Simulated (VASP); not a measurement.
# SiTe in VASP: further runs

The runs below take SiTe through single point, with PBE.

All numbers are computed with VASP 6.6.1; they aren't measurements. Logs are shortened: lines on timing, memory, paths and dates and some standing lists are left out, and cuts for length are marked.

**1. The cell of the first run**

The structure is cubic, space group Pm-3m (No. 221). Conventional cell: a = 3.768 Å, b = 3.768 Å, c = 3.768 Å, α = 90.00°, β = 90.00°, γ = 90.00°. Within 4.3 Å of Si (site symmetry m-3m) lie 8 Te at 3.26 Å and 6 Si at 3.77 Å. Te (site symmetry m-3m) has 8 Si at 3.26 Å and 6 Te at 3.77 Å within 4.3 Å.

**2. Single point, PBE**

The input, INCAR:

```
SYSTEM = SiTe
  ALGO = Normal
  EDIFF = 1E-6
  ENCUT = 520
  GGA = PE
  ISIF = 2
  ISMEAR = -1
  LASPH = .True.
  LCHARG = .True.
  LELF = .True.
  LREAL = .False.
  LVHAR = .True.
  LWAVE = .False.
  NBANDS = 12
  NELM = 60
  PREC = Accurate
  SIGMA = 0.05
```

The input, KPOINTS:

```
k-points
0
Gamma
  7 7 7
  0 0 0
```

The input, POSCAR:

```
SiTe
1.0
    3.7679526000      0.0000000000      0.0000000000
    0.0000000000      3.7679526000      0.0000000000
    0.0000000000      0.0000000000      3.7679526000
Si Te
1 1
Direct
    0.0000000000      0.0000000000      0.0000000000
    0.5000000000      0.5000000000      0.5000000000
```

Potentials or basis: VASP PAW PBE potentials, release 64 (Si, Te).

Launch:

```bash
$ cat potpaw_PBE.64/Si/POTCAR potpaw_PBE.64/Te/POTCAR > POTCAR
$ mpirun -np 1 vasp_std > vasp.out
```

OUTCAR:

```text
SYSTEM = SiTe
   EDIFF = 1E-6
   ENCUT = 520
   GGA = PE
   ISIF = 2
   ISMEAR = -1
   LASPH = .True.
   LREAL = .False.
   NELM = 60
   PREC = Accurate

 ion  position               nearest neighbor table
   1  0.000  0.000  0.000-   2 3.26   2 3.26   2 3.26   2 3.26   2 3.26   2 3.26   2 3.26   2 3.26

   2  0.500  0.500  0.500-   1 3.26   1 3.26   1 3.26   1 3.26   1 3.26   1 3.26   1 3.26   1 3.26

  LATTYP: Found a simple cubic cell.
 ALAT       =     3.7679526000

  Lattice vectors:

 A1 = (   3.7679526000,   0.0000000000,   0.0000000000)
 A2 = (   0.0000000000,   3.7679526000,   0.0000000000)
 A3 = (   0.0000000000,   0.0000000000,   3.7679526000)

Analysis of symmetry for initial positions (statically):
=====================================================================
 Subroutine PRICEL returns:
 Original cell was already a primitive cell.

 Routine SETGRP: Setting up the symmetry group for a
 simple cubic supercell.

 Subroutine GETGRP returns: Found 48 space group operations
 (whereof 48 operations were pure point group operations)
 out of a pool of 48 trial point group operations.

The static configuration has the point symmetry O_h .

Analysis of symmetry for dynamics (positions and initial velocities):
=====================================================================
 Subroutine PRICEL returns:
 Original cell was already a primitive cell.

 Routine SETGRP: Setting up the symmetry group for a
 simple cubic supercell.

 Subroutine GETGRP returns: Found 48 space group operations
 (whereof 48 operations were pure point group operations)
 out of a pool of 48 trial point group operations.

The dynamic configuration has the point symmetry O_h .

 Subroutine INISYM returns: Found 48 space group operations
 (whereof 48 operations are pure point group operations),
 and found     1 'primitive' translations

----------------------------------------------------------------------------------------

                                     Primitive cell

  volume of cell :      53.4954

  direct lattice vectors                    reciprocal lattice vectors
     3.767952600  0.000000000  0.000000000     0.265396120  0.000000000  0.000000000
     0.000000000  3.767952600  0.000000000     0.000000000  0.265396120  0.000000000
     0.000000000  0.000000000  3.767952600     0.000000000  0.000000000  0.265396120

  length of vectors
     3.767952600  3.767952600  3.767952600     0.265396120  0.265396120  0.265396120

  position of ions in fractional coordinates (direct lattice)
     0.000000000  0.000000000  0.000000000
     0.500000000  0.500000000  0.500000000

  ion indices of the primitive-cell ions
   primitive index   ion index
                 1           1
                 2           2

----------------------------------------------------------------------------------------

 KPOINTS: k-points

Automatic generation of k-mesh.
 Grid dimensions read from file:
 generate k-points for:    7    7    7

 Generating k-lattice:

  Cartesian coordinates                     Fractional coordinates (reciprocal lattice)
     0.037913731  0.000000000  0.000000000     0.142857143  0.000000000  0.000000000
     0.000000000  0.037913731  0.000000000     0.000000000  0.142857143  0.000000000
     0.000000000  0.000000000  0.037913731     0.000000000  0.000000000  0.142857143

  Length of vectors
     0.037913731  0.037913731  0.037913731

  Shift w.r.t. Gamma in fractional coordinates (k-lattice)
     0.000000000  0.000000000  0.000000000

 Subroutine IBZKPT returns following result:
 ===========================================

 Found     20 irreducible k-points:

 Following reciprocal coordinates:
            Coordinates               Weight
  0.000000  0.000000  0.000000      1.000000
  0.142857  0.000000  0.000000      6.000000
  0.285714  0.000000  0.000000      6.000000
  0.428571  0.000000  0.000000      6.000000
  0.142857  0.142857  0.000000     12.000000
  0.285714  0.142857  0.000000     24.000000
[... 12 lines left out ...]
  0.428571  0.428571  0.285714     24.000000
  0.428571  0.428571  0.428571      8.000000
   k-points           NKPTS =     20   k-points in BZ     NKDIM =     20   number of bands    NBANDS=     12
   number of dos      NEDOS =    301   number of ions     NIONS =      2
   total plane-waves  NPLWV =  21952
   dimension x,y,z NGX =    28 NGY =   28 NGZ =   28
   dimension x,y,z NGXF=    56 NGYF=   56 NGZF=   56
   ions per type =               1   1
   NGX,Y,Z   is equivalent  to a cutoff of  12.35, 12.35, 12.35 a.u.
   NGXF,Y,Z  is equivalent  to a cutoff of  24.71, 24.71, 24.71 a.u.
 SYSTEM =  SiTe
   PREC   = accura    normal or accurate (medium, high low for compatibility)
   ISTART =      0    job   : 0-new  1-cont  2-samecut
   ICHARG =      2    charge: 1-file 2-atom 10-const
   ISPIN  =      1    spin polarized calculation?
   LNONCOLLINEAR =      F non collinear calculations
   LSORBIT =      F    spin-orbit coupling
   LASPH  =      T    aspherical Exc in radial PAW
   ENCUT  =  520.0 eV  38.22 Ry    6.18 a.u.   7.01  7.01  7.01*2*pi/ulx,y,z
   NELM   =     60;   NELMIN=  2; NELMDL= -5     # of ELM steps
   EDIFF  = 0.1E-05   stopping-criterion for ELM
   LREAL  =      F    real-space projection
   EDIFFG = 0.1E-04   stopping-criterion for IOM
   NSW    =      0    number of steps for IOM
   IBRION =     -1    ionic relax: 0-MD 1-quasi-New 2-CG
   NFREE  =      0    steps in history (QN), initial steepest desc. (CG)
   ISIF   =      2    stress and relaxation
   ISYM   =      2    0-nonsym 1-usesym 2-fastsym
   POTIM  = 0.5000    time-step for ionic-motion
   TEBEG  =    0.0;   TEEND  =   0.0 temperature during run
   PSTRESS=    0.0 pullay stress
   NELECT =      10.0000    total number of electrons
   NUPDOWN=      -1.0000    fix difference up-down
   EMIN   =  10.00;   EMAX   =-10.00  energy-range for DOS
   EFERMI =   0.00;   METHOD = LEGACY
   ISMEAR =    -1;   SIGMA  =   0.05  broadening in eV -4-tet -1-fermi 0-gaus
   EFERMI_NEDOS =   21; number of points for ismear=-14 and -15
   IALGO  =     38    algorithm
   IMIX   =      4    mixing-type and parameters
     AMIX     =   0.40;   BMIX     =  1.00
     AMIX_MAG =   1.60;   BMIX_MAG =  1.00
  volume/ion in A,a.u.               =      26.75       180.50
  Fermi-wavevector in a.u.,A,eV,Ry     =   0.936058  1.768893 11.921486  0.876204
  Thomas-Fermi vector in A             =   2.063029
   LORBIT       =      0    0 simple, 1 ext, 2 COOP (PROOUT), +10 PAW based schemes
   GGA     = PE    functional components
   LHFCALC =     F    Hartree Fock is set to
   AEXX    =    0.0000 exact exchange contribution
   IVDW    =     0    specifies the selected vdW correction
   LEPSILON=     F    determine dielectric tensor
   LRPA    =     F    only Hartree local field effects (RPA)
 non-spin polarized calculation
  energy-cutoff  :      520.00
  volume of cell :       53.50
 maximum number of plane-waves:      1451
   NGX = 15   NGY = 15   NGZ = 15

 number of electron      10.0000003 magnetization

 Free energy of the ion-electron system (eV)
  ---------------------------------------------------
  ext. energy  EPLUGINS =         0.00000000
  ---------------------------------------------------
  free energy    TOTEN  =        -7.25299629 eV

  energy without entropy =       -7.24346371  energy(sigma->0) =       -7.24823000

 E-fermi :   6.0592     XC(G=0):  -9.6065

 val. band max:        5.9818439114   @ k =   0.2857   0.1429   0.0000
 cond. band min:       6.1473386472   @ k =   0.2857   0.1429   0.1429
 fundamental gap:      0.1654947358
 Fermi energy:         6.0592178488

 k-point     1 :       0.0000    0.0000    0.0000
  band No.  band energies     occupation
      1      -6.4778      2.00000
      2       0.8309      2.00000
      3       4.3852      2.00000
      4       4.3852      2.00000
      5       4.3852      2.00000
      6       9.4749      0.00000
      7       9.4749      0.00000
      8      10.7631      0.00000
      9      10.7631      0.00000
     10      10.7631      0.00000
     11      16.2780      0.00000
     12      16.2780      0.00000

 k-point     2 :       0.1429    0.0000    0.0000
  band No.  band energies     occupation
      1      -6.3110      2.00000
      2       0.2935      2.00000
      3       4.3058      2.00000
      4       4.5705      2.00000
      5       4.5705      2.00000
      6       9.6753      0.00000
      7       9.9068      0.00000
      8      10.2422      0.00000
      9      10.2422      0.00000
     10      10.7203      0.00000
     11      16.2199      0.00000
     12      16.2199      0.00000

 k-point     3 :       0.2857    0.0000    0.0000
  band No.  band energies     occupation
      1      -5.8522      2.00000
      2      -0.9336      2.00000
      3       4.6089      2.00000
      4       5.1022      2.00000
      5       5.1022      2.00000
      6       8.3249      0.00000
      7       9.0489      0.00000
      8       9.0489      0.00000
      9      10.2753      0.00000
     10      13.3966      0.00000
     11      14.4976      0.00000
     12      16.5331      0.00000
[... 226 lines left out ...]
 k-point    19 :       0.4286    0.4286    0.2857
  band No.  band energies     occupation
      1      -4.0668      2.00000
      2      -0.1527      2.00000
      3       2.0715      2.00000
      4       2.4607      2.00000
      5       3.9302      2.00000
      6       5.6457      1.99949
      7       6.5654      0.00008
      8       7.3111      0.00000
      9      15.4734      0.00000
     10      16.6371      0.00000
     11      16.6668      0.00000
     12      17.4584      0.00000

 k-point    20 :       0.4286    0.4286    0.4286
  band No.  band energies     occupation
      1      -3.7864      2.00000
      2       0.3261      2.00000
      3       2.7448      2.00000
      4       2.9090      2.00000
      5       2.9090      2.00000
      6       5.0110      2.00000
      7       5.0110      2.00000
      8       5.8186      1.98388
      9      17.4682      0.00000
     10      18.5128      0.00000
     11      18.5128      0.00000
     12      19.7548      0.00000

------------------------ aborting loop because EDIFF is reached ----------------------------------------

  FORCE on cell =-STRESS in cart. coord.  units (eV):
  Direction    XX          YY          ZZ          XY          YZ          ZX
  --------------------------------------------------------------------------------------
  -------------------------------------------------------------------------------------
  Total       -2.3814946     -2.3814946     -2.3814946      0.0000000      0.0000000     -0.0000000
  in kB      -71.3253460    -71.3253460    -71.3253460      0.0000000      0.0000000     -0.0000000
  external PRESSURE =     -71.3253460 kB  Pullay stress =       0.0000000 kB

 VOLUME and BASIS-vectors are now :
 -----------------------------------------------------------------------------
  energy-cutoff  :      520.00
  volume of cell :       53.50
      direct lattice vectors                 reciprocal lattice vectors
     3.767952600  0.000000000  0.000000000     0.265396120  0.000000000  0.000000000
     0.000000000  3.767952600  0.000000000     0.000000000  0.265396120  0.000000000
     0.000000000  0.000000000  3.767952600     0.000000000  0.000000000  0.265396120

 POSITION                                       TOTAL-FORCE (eV/Angst)
 -----------------------------------------------------------------------------------
      0.00000      0.00000      0.00000         0.000000      0.000000      0.000000
      1.88398      1.88398      1.88398         0.000000      0.000000      0.000000
 -----------------------------------------------------------------------------------
    total drift:                               -0.000000      0.000000      0.000000

  FREE ENERGIE OF THE ION-ELECTRON SYSTEM (eV)
  ---------------------------------------------------
  free  energy   TOTEN  =        -7.2529962917 eV

  energy  without entropy=       -7.2434637072  energy(sigma->0) =       -7.24823000
```

Wall time 10 s (1 thread of Intel Xeon 6975P-C (Granite Rapids), shared host); peak memory 0.15 GiB.

Results:

```
Free energy            : -7.2530 eV
Pressure               : -7.1 GPa
Band gap on the k mesh : zero (band 5 reaches 6.72 eV, above the bottom of band 6 at 5.01 eV)
```

Caveat: spin-orbit coupling is left out, which moves the levels of the heavy elements.

**3. Single point, PBE (volume scaled by 1.02)**

The input, INCAR:

```
ALGO = Normal ; EDIFF = 1E-6
ENCUT = 520 ; GGA = PE
ISIF = 2 ; ISMEAR = -1
LASPH = True ; LCHARG = True
LELF = True ; LREAL = False
LVHAR = True ; LWAVE = False
NBANDS = 12 ; NELM = 60
PREC = Accurate ; SIGMA = 0.05
```

The input, KPOINTS:

```
k-points
0
Gamma
  7 7 7
```

The input, POSCAR:

```
SiTe
1.0
    3.7929066557      0.0000000000      0.0000000000
    0.0000000000      3.7929066557      0.0000000000
    0.0000000000      0.0000000000      3.7929066557
Si Te
1 1
Direct
    0.0000000000      0.0000000000      0.0000000000
    0.5000000000      0.5000000000      0.5000000000
```

Potentials or basis: VASP PAW PBE potentials, release 64 (Si, Te).

Launch:

```bash
$ cat potpaw_PBE.64/Si/POTCAR potpaw_PBE.64/Te/POTCAR > POTCAR
$ mpirun -np 1 vasp_std > vasp.out
```

Run time: 10 s. Hardware: 1 thread of Intel Xeon 6975P-C (Granite Rapids), shared host; peak memory 0.16 GiB.

The run converged. Its results:

- Free energy: -7.2039 eV
- Pressure: -7.6 GPa
- Band gap on the k mesh: zero (band 5 reaches 6.47 eV, above the bottom of band 6 at 4.84 eV)

Levels at points of the mesh, in eV from the Fermi level:
```csv
k point,band 2,band 3,band 4,band 5,band 6,band 7,band 8,band 9
"(0.00, 0.00, 0.00)",-5.27,-1.61,-1.61,-1.61,3.49,3.49,4.60,4.60
```

Caveat: spin-orbit coupling is left out, which moves the levels of the heavy elements.

**4. Single point, PBE (volume scaled by 1.04)**

The input, INCAR:

```
PREC = Accurate ; ENCUT = 520
EDIFF = 1E-6 ; ISMEAR = -1
SIGMA = 0.05 ; LREAL = False
LASPH = True ; NELM = 100
ALGO = Normal ; ISIF = 2
LWAVE = False ; LCHARG = True
GGA = PE ; LELF = True
LVHAR = True ; NBANDS = 12
```

The input, KPOINTS:

```
Automatic mesh
0
Gamma
  7 7 7
```

The input, POSCAR:

```
SiTe
1.0
    3.8175366098      0.0000000000      0.0000000000
    0.0000000000      3.8175366098      0.0000000000
    0.0000000000      0.0000000000      3.8175366098
Si Te
1 1
Direct
    0.0000000000      0.0000000000      0.0000000000
    0.5000000000      0.5000000000      0.5000000000
```

Launch:

```bash
$ cat potpaw_PBE.64/Si/POTCAR potpaw_PBE.64/Te/POTCAR > POTCAR
$ mpirun -np 1 vasp_std > vasp.out
```

Wall time 9.2 s (1 thread of Intel Xeon 6975P-C (Granite Rapids), shared host); peak memory 0.15 GiB.

It converged, with:

```yaml
Free_energy: -7.1520 eV
Pressure: -8.0 GPa
Band_gap_on_the_k_mesh: zero (band 5 reaches 6.23 eV, above the bottom of band 6 at 4.68 eV)
```

Levels at points of the mesh, in eV from the Fermi level:
```tsv
k point	band 2	band 3	band 4	band 5	band 6	band 7	band 8	band 9
(0.00, 0.00, 0.00)	-5.32	-1.56	-1.56	-1.56	3.57	3.57	4.50	4.50
```

Caveat: spin-orbit coupling is left out, which moves the levels of the heavy elements.

**5. Single point, PBE (volume scaled by 1.06)**

The input, INCAR:

```
PREC     = Accurate       # precision mode
ENCUT    = 520            # plane-wave cutoff, eV
EDIFF    = 1E-7           # SCF threshold, eV
ISMEAR   = -1             # smearing method
SIGMA    = 0.05           # smearing width, eV
LREAL    = F              # projectors in reciprocal space
LASPH    = T              # aspherical terms in the spheres
NELM     = 60             # most SCF steps
ALGO     = Normal         # electronic algorithm
ISIF     = 2              # what is computed and relaxed
LWAVE    = F              # write WAVECAR
LCHARG   = F              # write CHGCAR
GGA      = PE             # functional
NBANDS   = 12             # bands
```

KPOINTS is that of step 4.

The input, POSCAR:

```
SiTe
1.0
    3.8418527852      0.0000000000      0.0000000000
    0.0000000000      3.8418527852      0.0000000000
    0.0000000000      0.0000000000      3.8418527852
Si Te
1 1
Direct
    0.0000000000      0.0000000000      0.0000000000
    0.5000000000      0.5000000000      0.5000000000
```

Launch:

```bash
$ cat potpaw_PBE.64/Si/POTCAR potpaw_PBE.64/Te/POTCAR > POTCAR
$ mpirun -np 1 vasp_std > vasp.out
```

Run time: 12 s. Hardware: 1 thread of Intel Xeon 6975P-C (Granite Rapids), shared host; peak memory 0.17 GiB.

It converged, with:

```
Free energy            : -7.0979 eV
Pressure               : -8.2 GPa
Band gap on the k mesh : zero (band 5 reaches 6.00 eV, above the bottom of band 6 at 4.53 eV)
```

Levels at points of the mesh, in eV from the Fermi level:
| k point | band 2 | band 3 | band 4 | band 5 | band 6 | band 7 | band 8 | band 9 |
| --- | --- | --- | --- | --- | --- | --- | --- | --- |
| (0.00, 0.00, 0.00) | -5.36 | -1.51 | -1.51 | -1.51 | 3.63 | 3.63 | 4.40 | 4.40 |

Caveat: spin-orbit coupling is left out, which moves the levels of the heavy elements.

**6. Single point, PBE (atoms moved at random)**

The input, INCAR:

```
  ALGO = Normal
  EDIFF = 1E-6
  ENCUT = 520
  GGA = PE
  ISIF = 2
  ISMEAR = -1
  LASPH = True
  LCHARG = True
  LELF = True
  LREAL = False
  LVHAR = True
  LWAVE = False
  NBANDS = 12
  NELM = 80
  PREC = Accurate
  SIGMA = 0.05
```

The input, KPOINTS:

```
k-points
0
Gamma
  7 7 7
```

The input, POSCAR:

```
SiTe
1.0
    3.7679526000      0.0000000000      0.0000000000
    0.0000000000      3.7679526000      0.0000000000
    0.0000000000      0.0000000000      3.7679526000
Si Te
1 1
Direct
   -0.0092850000      0.0059800000      0.0075550000
    0.4966810000      0.5133140000      0.5102420000
```

Potentials or basis: VASP PAW PBE potentials, release 64 (Si, Te).

Launch:

```bash
$ cat potpaw_PBE.64/Si/POTCAR potpaw_PBE.64/Te/POTCAR > POTCAR
$ mpirun -np 1 vasp_std > vasp.out
```

Wall time 62 s (1 thread of Intel Xeon 6975P-C (Granite Rapids), shared host); peak memory 0.24 GiB.

It converged, with:

```yaml
Free_energy: -7.2543 eV
Pressure: -7.1 GPa
Largest_force: 0.069 eV/Å
Band_gap_on_the_k_mesh: zero (band 5 reaches 6.72 eV, above the bottom of band 6 at 5.01 eV)
```

Forces on the atoms (eV/Å):
```
Si  -0.042 -0.052 -0.019
Te   0.042  0.052  0.019
```

Levels at points of the mesh, in eV from the Fermi level:
```
           k point  band 3  band 4  band 5  band 6  band 7  band 8
(0.00, 0.00, 0.00)   -1.67   -1.67   -1.67    3.40    3.41    4.71
```

Caveat: the cell differs from its parent crystal (atoms moved at random); spin-orbit coupling is left out, which moves the levels of the heavy elements.

**7. Summary**

| cell | gap on the mesh (eV) | pressure (GPa) |
| --- | --- | --- |
| a = 3.768 Å, 2 atoms | none | -7.1 |
| a = 3.793 Å, 2 atoms | none | -7.6 |
| a = 3.818 Å, 2 atoms | none | -8.0 |
| a = 3.842 Å, 2 atoms | none | -8.2 |

Alike in all rows: task single point; level PBE; potentials or basis VASP PAW PBE potentials, release 64 (Si, Te); no spin polarisation; k mesh 7 × 7 × 7; cutoff (eV) 520; smearing fermi-dirac 0.05 eV.

Caveats: spin-orbit coupling is left out, which moves the levels of the heavy elements.

Total energies depend on the potentials used, so only differences within one code and one set of settings carry meaning.
